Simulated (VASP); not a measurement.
# NaFeCl3 (Pm-3m) in VASP: further runs

NaFeCl3 is run at these levels: PBE; tasks: single point, relaxation of cell and atoms.

All numbers are computed with VASP 6.6.1; they aren't measurements. Logs are shortened: lines on timing, memory, paths and dates and some standing lists are left out, and cuts for length are marked.

## Step 1: The cell of the first run

Symmetry: Pm-3m, No. 221, cubic system. Conventional cell: a = 4.757 Å, b = 4.757 Å, c = 4.757 Å, α = 90.00°, β = 90.00°, γ = 90.00°. Within 4.4 Å of Na (site symmetry m-3m) lie 12 Cl at 3.36 Å and 8 Fe at 4.12 Å. Fe (site symmetry m-3m) has 6 Cl at 2.38 Å within 3.1 Å. Within 3.1 Å of Cl (site symmetry 4/mmm) lie 2 Fe at 2.38 Å.

## Step 2: Single point, PBE, collinear spin, ferromagnetic start

INCAR

```
ALGO = Normal ; EDIFF = 1E-7
ENCUT = 520 ; GGA = PE
ISIF = 2 ; ISMEAR = 0
ISPIN = 2 ; LASPH = T
LCHARG = T ; LELF = T
LMAXMIX = 4 ; LORBIT = 11
LREAL = F ; LVHAR = T
LWAVE = F ; MAGMOM = 0 4 0 0 0
NBANDS = 30 ; NELM = 150
PREC = Accurate ; SIGMA = 0.1
```

KPOINTS

```
k-points
0
Gamma
  4 4 4
```

POSCAR

```
NaFeCl3
1.0
    4.7571074800      0.0000000000      0.0000000000
    0.0000000000      4.7571074800      0.0000000000
    0.0000000000      0.0000000000      4.7571074800
Na Fe Cl
1 1 3
Direct
    0.5000000000      0.5000000000      0.5000000000
    0.0000000000      0.0000000000      0.0000000000
    0.5000000000      0.0000000000      0.0000000000
    0.0000000000      0.5000000000      0.0000000000
    0.0000000000      0.0000000000      0.5000000000
```

Potentials or basis: VASP PAW PBE potentials, release 64 (Na_pv, Fe, Cl).

The run is started by

```
> cat potpaw_PBE.64/Na_pv/POTCAR potpaw_PBE.64/Fe/POTCAR potpaw_PBE.64/Cl/POTCAR > POTCAR
> mpirun -np 1 vasp_std > vasp.out
```

OUTCAR:

```text
EDIFF = 1E-7
   ENCUT = 520
   GGA = PE
   ISIF = 2
   ISMEAR = 0
   ISPIN = 2
   LASPH = T
   LORBIT = 11
   LREAL = F
   NELM = 150
   PREC = Accurate

 ion  position               nearest neighbor table
   1  0.500  0.500  0.500-
   2  0.000  0.000  0.000-   3 2.38   4 2.38   5 2.38   5 2.38   4 2.38   3 2.38
   3  0.500  0.000  0.000-   2 2.38   2 2.38
   4  0.000  0.500  0.000-   2 2.38   2 2.38
   5  0.000  0.000  0.500-   2 2.38   2 2.38

  LATTYP: Found a simple cubic cell.
 ALAT       =     4.7571074800

  Lattice vectors:

 A1 = (   4.7571074800,   0.0000000000,   0.0000000000)
 A2 = (   0.0000000000,   4.7571074800,   0.0000000000)
 A3 = (   0.0000000000,   0.0000000000,   4.7571074800)

Analysis of symmetry for initial positions (statically):
=====================================================================
 Subroutine PRICEL returns:
 Original cell was already a primitive cell.

 Routine SETGRP: Setting up the symmetry group for a
 simple cubic supercell.

 Subroutine GETGRP returns: Found 48 space group operations
 (whereof 48 operations were pure point group operations)
 out of a pool of 48 trial point group operations.

The static configuration has the point symmetry O_h .

Analysis of symmetry for dynamics (positions and initial velocities):
=====================================================================
 Subroutine PRICEL returns:
 Original cell was already a primitive cell.

 Routine SETGRP: Setting up the symmetry group for a
 simple cubic supercell.

 Subroutine GETGRP returns: Found 48 space group operations
 (whereof 48 operations were pure point group operations)
 out of a pool of 48 trial point group operations.

The dynamic configuration has the point symmetry O_h .

Analysis of structural, dynamic, and magnetic symmetry:
=====================================================================
 Subroutine PRICEL returns:
 Original cell was already a primitive cell.

 Routine SETGRP: Setting up the symmetry group for a
 simple cubic supercell.

 Subroutine GETGRP returns: Found 48 space group operations
 (whereof 48 operations were pure point group operations)
 out of a pool of 48 trial point group operations.

The overall configuration has the point symmetry O_h .

 Subroutine INISYM returns: Found 48 space group operations
 (whereof 48 operations are pure point group operations),
 and found     1 'primitive' translations

----------------------------------------------------------------------------------------

                                     Primitive cell

  volume of cell :     107.6537

  direct lattice vectors                    reciprocal lattice vectors
     4.757107480  0.000000000  0.000000000     0.210211773  0.000000000  0.000000000
     0.000000000  4.757107480  0.000000000     0.000000000  0.210211773  0.000000000
     0.000000000  0.000000000  4.757107480     0.000000000  0.000000000  0.210211773

  length of vectors
     4.757107480  4.757107480  4.757107480     0.210211773  0.210211773  0.210211773

  position of ions in fractional coordinates (direct lattice)
     0.500000000  0.500000000  0.500000000
     0.000000000  0.000000000  0.000000000
     0.500000000  0.000000000  0.000000000
     0.000000000  0.500000000  0.000000000
     0.000000000  0.000000000  0.500000000

  ion indices of the primitive-cell ions
   primitive index   ion index
                 1           1
                 2           2
                 3           3
                 4           4
                 5           5

----------------------------------------------------------------------------------------

 KPOINTS: k-points

Automatic generation of k-mesh.
 Grid dimensions read from file:
 generate k-points for:    4    4    4

 Generating k-lattice:

  Cartesian coordinates                     Fractional coordinates (reciprocal lattice)
     0.052552943  0.000000000  0.000000000     0.250000000  0.000000000  0.000000000
     0.000000000  0.052552943  0.000000000     0.000000000  0.250000000  0.000000000
[... 47 lines left out ...]
   LEPSILON=     F    determine dielectric tensor
   LRPA    =     F    only Hartree local field effects (RPA)
 spin polarized calculation
 Gauss-broadening in eV      SIGMA  =   0.10
  energy-cutoff  :      520.00
  volume of cell :      107.65
 maximum number of plane-waves:      2945
 NGX is ok and might be reduce to    36

 number of electron      35.9999992 magnetization       3.7072964

 Free energy of the ion-electron system (eV)
  ---------------------------------------------------
  ext. energy  EPLUGINS =         0.00000000
  ---------------------------------------------------
  free energy    TOTEN  =       -19.98133301 eV

  energy without entropy =      -19.95656954  energy(sigma->0) =      -19.96895127

 E-fermi :   3.1043     XC(G=0):  -8.7732

 val. band max:        3.0825909044   @ k =   0.2500   0.2500   0.2500
 cond. band min:       3.1365477764   @ k =   0.2500   0.2500   0.0000
 fundamental gap:      0.0539568721
 Fermi energy:         3.1042597160

 spin component 1

 k-point     1 :       0.0000    0.0000    0.0000
  band No.  band energies     occupation
      1     -21.6268      1.00000
      2     -21.6268      1.00000
      3     -21.6268      1.00000
      4     -13.5226      1.00000
      5     -12.3837      1.00000
      6     -12.3837      1.00000
[... 319 lines left out ...]
     29      12.6576      0.00000
     30      12.6576      0.00000
 Fermi energy:         3.1042597160

 spin component 2

 k-point     1 :       0.0000    0.0000    0.0000
  band No.  band energies     occupation
      1     -21.6261      1.00000
      2     -21.6261      1.00000
      3     -21.6261      1.00000
      4     -13.3943      1.00000
      5     -12.2476      1.00000
      6     -12.2476      1.00000
[... 319 lines left out ...]
     29      12.9288      0.00000
     30      12.9340      0.00000

------------------------ aborting loop because EDIFF is reached ----------------------------------------

  FORCE on cell =-STRESS in cart. coord.  units (eV):
  Direction    XX          YY          ZZ          XY          YZ          ZX
  --------------------------------------------------------------------------------------
  -------------------------------------------------------------------------------------
  Total        1.9501501      1.9501501      1.9501501     -0.0000000     -0.0000000     -0.0000000
  in kB       29.0234970     29.0234970     29.0234970     -0.0000000     -0.0000000     -0.0000000
  external PRESSURE =      29.0234970 kB  Pullay stress =       0.0000000 kB

 VOLUME and BASIS-vectors are now :
 -----------------------------------------------------------------------------
  energy-cutoff  :      520.00
  volume of cell :      107.65
      direct lattice vectors                 reciprocal lattice vectors
     4.757107480  0.000000000  0.000000000     0.210211773  0.000000000  0.000000000
     0.000000000  4.757107480  0.000000000     0.000000000  0.210211773  0.000000000
     0.000000000  0.000000000  4.757107480     0.000000000  0.000000000  0.210211773

 POSITION                                       TOTAL-FORCE (eV/Angst)
 -----------------------------------------------------------------------------------
      2.37855      2.37855      2.37855         0.000000      0.000000      0.000000
      0.00000      0.00000      0.00000         0.000000      0.000000      0.000000
      2.37855      0.00000      0.00000         0.000000      0.000000      0.000000
      0.00000      2.37855      0.00000         0.000000      0.000000      0.000000
      0.00000      0.00000      2.37855         0.000000      0.000000      0.000000
 -----------------------------------------------------------------------------------
    total drift:                                0.000000      0.000000     -0.000000

  FREE ENERGIE OF THE ION-ELECTRON SYSTEM (eV)
  ---------------------------------------------------
  free  energy   TOTEN  =       -19.9813330072 eV

  energy  without entropy=      -19.9565695426  energy(sigma->0) =      -19.96895127

 total charge

# of ion       s       p       d       tot
------------------------------------------
    1        0.016   5.955   0.000   5.971
    2        0.296   0.363   6.123   6.782
    3        1.596   3.559   0.000   5.155
    4        1.596   3.559   0.000   5.155
    5        1.596   3.559   0.000   5.155
--------------------------------------------------
tot          5.102  16.995   6.123  28.220

 magnetization (x)

# of ion       s       p       d       tot
------------------------------------------
    1        0.000   0.000   0.000   0.001
    2        0.034   0.036   3.249   3.319
    3        0.010   0.066   0.000   0.076
    4        0.010   0.066   0.000   0.076
    5        0.010   0.066   0.000   0.076
--------------------------------------------------
tot          0.065   0.235   3.249   3.549
```

It took 42 s on 1 thread of AMD EPYC 9R45 (Zen 5), shared host; peak memory 0.23 GiB.

What came out:

| Quantity | Value |
| --- | --- |
| Free energy | -19.9813 eV |
| Pressure | 2.9 GPa |
| Net moment | 3.71 μB per cell |
| Site moments | Na +0.00; Fe +3.32; Cl +0.08 μB |
| Valence electrons inside the program's atomic spheres | Na 5.97; Fe 6.78; Cl 5.16 |

Caveat: a cell with one magnetic atom can't hold antiferromagnetic order, which such compounds often take; semilocal functionals often make such compounds metallic where correlation or magnetic order opens a gap, which also shifts bond lengths.

## Step 3: Single point, PBE, collinear spin, ferromagnetic start

This run uses another cell than the first one, of 23.39 Å³/atom.

INCAR

```
PREC = Accurate ; ENCUT = 520
EDIFF = 1E-6 ; ISMEAR = 0
SIGMA = 0.1 ; LREAL = F
LASPH = T ; NELM = 150
ALGO = Normal ; ISIF = 2
LWAVE = F ; LCHARG = T
ISPIN = 2 ; MAGMOM = 0 3.57 0 0 0
LORBIT = 11 ; LMAXMIX = 4
GGA = PE ; LELF = T
LVHAR = T ; NBANDS = 30
```

KPOINTS

```
regular mesh
0
Gamma
  8 8 8
```

Edit POSCAR of step 2 so:

```diff
@@ -2,5 +2,5 @@
 1.0
-    4.7571074800      0.0000000000      0.0000000000
-    0.0000000000      4.7571074800      0.0000000000
-    0.0000000000      0.0000000000      4.7571074800
+    4.8903233305      0.0000000000      0.0000000000
+    0.0000000000      4.8903233305      0.0000000000
+    0.0000000000      0.0000000000      4.8903233305
 Na Fe Cl
```

Potentials or basis: VASP PAW PBE potentials, release 64 (Na_pv, Fe, Cl).

The run is started by

```
> cat potpaw_PBE.64/Na_pv/POTCAR potpaw_PBE.64/Fe/POTCAR potpaw_PBE.64/Cl/POTCAR > POTCAR
> mpirun -np 1 vasp_std > vasp.out
```

It took 2 min on 1 thread of AMD EPYC 9R45 (Zen 5), shared host; peak memory 0.33 GiB.

Results (log left out):

```
Free energy                                           : -20.0973 eV
Pressure                                              : 0.0 GPa
Band gap on the k mesh                                : zero (filled and empty bands overlap)
Net moment                                            : 4.00 μB per cell
Site moments                                          : Na +0.00; Fe +3.54; Cl +0.10 μB
Valence electrons inside the program's atomic spheres : Na 5.97; Fe 6.63; Cl 5.14
```

Levels at points of the mesh, in eV from the Fermi level:
Spin up:
| k point | band 18 | band 19 | band 20 | band 21 | band 22 | band 23 |
| --- | --- | --- | --- | --- | --- | --- |
| (0.00, 0.00, 0.00) | -2.73 | -2.73 | -2.73 | 1.85 | 2.09 | 6.11 |
| (0.50, 0.00, 0.00) | -2.38 | -2.38 | -2.20 | 4.08 | 4.62 | 4.67 |
| (0.50, 0.50, 0.00) | -2.37 | -2.22 | -0.37 | 4.43 | 6.05 | 6.05 |
| (0.50, 0.50, 0.50) | -2.21 | -0.36 | -0.36 | 2.89 | 5.23 | 5.23 |
Spin down:
```
           k point  band 14  band 15  band 16  band 17  band 18  band 19
(0.00, 0.00, 0.00)    -2.61    -2.61    -0.46    -0.46    -0.46     0.34
(0.50, 0.00, 0.00)    -2.71    -2.71    -0.44     0.18     0.18     0.34
(0.50, 0.50, 0.00)    -3.51    -2.11     0.19     0.19     0.34     0.54
(0.50, 0.50, 0.50)    -2.10    -2.10     0.36     0.36     0.36     2.42
```

Caveat: a cell with one magnetic atom can't hold antiferromagnetic order, which such compounds often take; semilocal functionals often make such compounds metallic where correlation or magnetic order opens a gap, which also shifts bond lengths.

## Step 4: Single point, PBE, collinear spin, ferromagnetic start

This run uses another cell than the first one, of 23.39 Å³/atom.

INCAR

```
  PREC = Accurate
  ENCUT = 520
  EDIFF = 1E-6
  ISMEAR = 0
  SIGMA = 0.1
  LREAL = F
  LASPH = T
  NELM = 150
  ALGO = Normal
  ISIF = 2
  LWAVE = F
  LCHARG = T
  ISPIN = 2
  MAGMOM = 0 3.82 0.11 0.11 0.11
  LORBIT = 11
  LMAXMIX = 4
  GGA = PE
  LELF = T
  LVHAR = T
  NBANDS = 30
```

KPOINTS

```
Automatic mesh
0
Gamma
  8 8 8
```

POSCAR is that of step 3.

The run is started by

```
> cat potpaw_PBE.64/Na_pv/POTCAR potpaw_PBE.64/Fe/POTCAR potpaw_PBE.64/Cl/POTCAR > POTCAR
> mpirun -np 1 vasp_std > vasp.out
```

Wall time 2 min (1 thread of AMD EPYC 9R45 (Zen 5), shared host); peak memory 0.33 GiB.

It converged, with:

```yaml
Free_energy: -20.0973 eV
Pressure: 0.0 GPa
Band_gap_on_the_k_mesh: zero (filled and empty bands overlap)
Net_moment: 4.00 μB per cell
Site_moments: Na +0.00; Fe +3.54; Cl +0.10 μB
Valence_electrons_inside_the_program's_atomic_spheres: Na 5.97; Fe 6.63; Cl 5.14
```

Levels at points of the mesh, in eV from the Fermi level:
Spin up:
```tsv
k point	band 18	band 19	band 20	band 21	band 22	band 23
(0.00, 0.00, 0.00)	-2.73	-2.73	-2.73	1.85	2.09	6.11
(0.50, 0.00, 0.00)	-2.38	-2.38	-2.20	4.08	4.62	4.67
(0.50, 0.50, 0.00)	-2.37	-2.22	-0.37	4.43	6.05	6.05
(0.50, 0.50, 0.50)	-2.21	-0.36	-0.36	2.89	5.23	5.23
```
Spin down:
| k point | band 13 | band 14 | band 15 | band 16 | band 17 | band 18 | band 19 | band 20 |
| --- | --- | --- | --- | --- | --- | --- | --- | --- |
| (0.00, 0.00, 0.00) | -2.61 | -2.61 | -2.61 | -0.46 | -0.46 | -0.46 | 0.34 | 0.34 |
| (0.50, 0.00, 0.00) | -3.14 | -2.71 | -2.71 | -0.44 | 0.18 | 0.18 | 0.34 | 0.91 |
| (0.50, 0.50, 0.00) | -3.51 | -3.51 | -2.11 | 0.19 | 0.19 | 0.34 | 0.54 | 2.41 |
| (0.50, 0.50, 0.50) | -2.10 | -2.10 | -2.10 | 0.36 | 0.36 | 0.36 | 2.42 | 2.42 |

Caveat: a cell with one magnetic atom can't hold antiferromagnetic order, which such compounds often take; semilocal functionals often make such compounds metallic where correlation or magnetic order opens a gap, which also shifts bond lengths.

## Step 5: Relaxation of cell and atoms, PBE, collinear spin, ferromagnetic start

INCAR

```
SYSTEM = NaFeCl3
ALGO = Normal
EDIFF = 1E-7
EDIFFG = -0.01
ENCUT = 600
GGA = PE
IBRION = 2
ISIF = 3
ISMEAR = 0
ISPIN = 2
LASPH = .True.
LCHARG = .False.
LMAXMIX = 4
LORBIT = 11
LREAL = .False.
LWAVE = .False.
MAGMOM = 0 3.57 0 0 0
NELM = 150
NSW = 100
PREC = Accurate
SIGMA = 0.1
```

KPOINTS

```
k-points
0
Gamma
  8 8 8
  0 0 0
```

Edit POSCAR of step 4 so:

```diff
@@ -2,5 +2,5 @@
 1.0
-    4.8903233305      0.0000000000      0.0000000000
-    0.0000000000      4.8903233305      0.0000000000
-    0.0000000000      0.0000000000      4.8903233305
+    4.7571074800      0.0000000000      0.0000000000
+    0.0000000000      4.7571074800      0.0000000000
+    0.0000000000      0.0000000000      4.7571074800
 Na Fe Cl
```

The run is started by

```
> cat potpaw_PBE.64/Na_pv/POTCAR potpaw_PBE.64/Fe/POTCAR potpaw_PBE.64/Cl/POTCAR > POTCAR
> mpirun -np 1 vasp_std > vasp.out
```

Run time: 12 min. Hardware: 1 thread of Oxide Virtual Turin-like, shared host; peak memory 0.36 GiB.

The run converged. Its results:

```yaml
Free_energy: -20.0962 eV
Relaxed_volume: 23.38 Å³/atom
Relaxed_cell: a = 4.890 Å, b = 4.890 Å, c = 4.890 Å, α = 90.00°, β = 90.00°, γ = 90.00°
Space_group_after_relaxing_to_0.1_Å: Pm-3m (No. 221)
Energy_gained_by_relaxing: 20.2 meV/atom
Ionic_steps: 3
Pressure_after_relaxing: 0.0 GPa
Band_gap_on_the_k_mesh: zero (filled and empty bands overlap)
Net_moment: 4.00 μB per cell
Site_moments: Na +0.00; Fe +3.54; Cl +0.10 μB
Valence_electrons_inside_the_program's_atomic_spheres: Na 5.97; Fe 6.63; Cl 5.14
```

Step by step:
| step | energy change (eV) | largest force (eV/Å) | pressure (GPa) | volume (Å³) |
| --- | --- | --- | --- | --- |
| 1 | 0.0000 | 0.0000 | 3.69 | 107.65 |
| 2 | -0.0989 | 0.0000 | 0.45 | 115.56 |
| 3 | -0.1008 | 0.0000 | 0.00 | 116.91 |

Final structure:
```yaml
crystal:
  lattice:
    - [4.88975, 0.00000, 0.00000]
    - [0.00000, 4.88975, 0.00000]
    - [0.00000, 0.00000, 4.88975]
  atoms:
    - { symbol: Na, position: [0.50000, 0.50000, 0.50000] }
    - { symbol: Fe, position: [0.00000, 0.00000, 0.00000] }
    - { symbol: Cl, position: [0.50000, 0.00000, 0.00000] }
    - { symbol: Cl, position: [0.00000, 0.50000, 0.00000] }
    - { symbol: Cl, position: [0.00000, 0.00000, 0.50000] }
```

Levels at points of the mesh, in eV from the Fermi level:
Spin up:
```csv
k point,band 17,band 18,band 19,band 20,band 21,band 22,band 23,band 24
"(0.00, 0.00, 0.00)",-3.02,-2.73,-2.73,-2.73,1.85,2.09,6.11,6.11
"(0.50, 0.00, 0.00)",-2.83,-2.38,-2.38,-2.19,4.08,4.62,4.68,7.17
"(0.50, 0.50, 0.00)",-2.37,-2.37,-2.23,-0.37,4.43,6.05,6.05,6.14
"(0.50, 0.50, 0.50)",-2.21,-2.21,-0.36,-0.36,2.89,5.23,5.23,5.23
```
Spin down:
```tsv
k point	band 14	band 15	band 16	band 17	band 18	band 19
(0.00, 0.00, 0.00)	-2.61	-2.61	-0.46	-0.46	-0.46	0.34
(0.50, 0.00, 0.00)	-2.71	-2.71	-0.44	0.18	0.18	0.34
(0.50, 0.50, 0.00)	-3.51	-2.11	0.19	0.19	0.34	0.54
(0.50, 0.50, 0.50)	-2.10	-2.10	0.36	0.36	0.36	2.42
```

Caveat: a cell with one magnetic atom can't hold antiferromagnetic order, which such compounds often take; semilocal functionals often make such compounds metallic where correlation or magnetic order opens a gap, which also shifts bond lengths. With open d or f shells a metallic result of PBE can be an artefact of self-interaction; +U or a hybrid may open a gap.

## Step 6: The runs side by side

| task | cell | k mesh | cutoff (eV) | gap on the mesh (eV) | pressure (GPa) | moment (μB) |
| --- | --- | --- | --- | --- | --- | --- |
| single point | a = 4.757 Å, 5 atoms | 4 × 4 × 4 | 520 | none | 2.9 | 3.71 |
| single point | a = 4.890 Å, 5 atoms | 8 × 8 × 8 | 520 | none | 0.0 | 4.00 |
| relaxation of cell and atoms | relaxed from a = 4.757 Å, 5 atoms | 8 × 8 × 8 | 600 | none | 0.0 | 4.00 |

Alike in all rows: level PBE; potentials or basis VASP PAW PBE potentials, release 64 (Na_pv, Fe, Cl); spin collinear, ferromagnetic start; smearing gaussian 0.1 eV.

Caveats: a cell with one magnetic atom can't hold antiferromagnetic order, which such compounds often take; semilocal functionals often make such compounds metallic where correlation or magnetic order opens a gap, which also shifts bond lengths.

Total energies depend on the potentials used, so only differences within one code and one set of settings carry meaning.

The gap in the log of VASP goes by the Fermi energy; the results here count the filled bands.